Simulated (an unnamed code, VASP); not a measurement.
**One calculation of CdBr3, two programs**

```
Cd Br
1.0
     6.97435    0.00000    0.00000
    -3.48718    6.03996    0.00000
     0.00000    0.00000    3.84685
Cd Br
1 3
Cartesian
  0.0000 0.0000 0.0000
  -1.7191 5.0191 1.9234
  0.0000 2.0417 1.9234
  1.7191 5.0191 1.9234
```

Alike in both runs: functional PBE; k mesh 12 × 12 × 12; occupations gaussian, width 0.1 eV; no spin polarisation.

The unnamed code relaxed the structure, and its values are those at the end. VASP's run is a single point on that final structure, the one shown.

```csv
,VASP,unnamed code
version,VASP 6.6.1,unnamed code
potentials or method,"VASP PAW PBE potentials, release 64 (Cd, Br)","scalar-relativistic, plane waves, PAW"
plane-wave cutoff (eV),520,420
valence electrons in the cell,33,41
```

```csv
,VASP,unnamed code,unnamed code less VASP
gap on the k mesh at the Fermi level (eV),none,none,-
pressure (GPa),0.1,0.0,-0.11
rms of the force components (eV/Å),0.012,0.002,-0.0096
```

A gap of «none» marks a metal or a gap that the smearing closes. VASP's potentials hold 33 valence electrons a cell and the unnamed code's 41, so a difference there can come from the potentials and not from the codes. The unnamed code's warnings: xc potential rough in thin density.

Cost of the runs:

- unnamed code: 252 s of wall time on 1 thread of an Intel Xeon 6975P-C (Granite Rapids), started by `dft run input.yaml --threads 1 --pin off --max-ram 2560MiB --backend cpu --events-out ev --progress --plain --runs-dir out`.

Each time is that of a single run on a shared host, so it is rough. The unnamed code's time covers its whole relaxation, of 5 steps. The unnamed code was a development build.
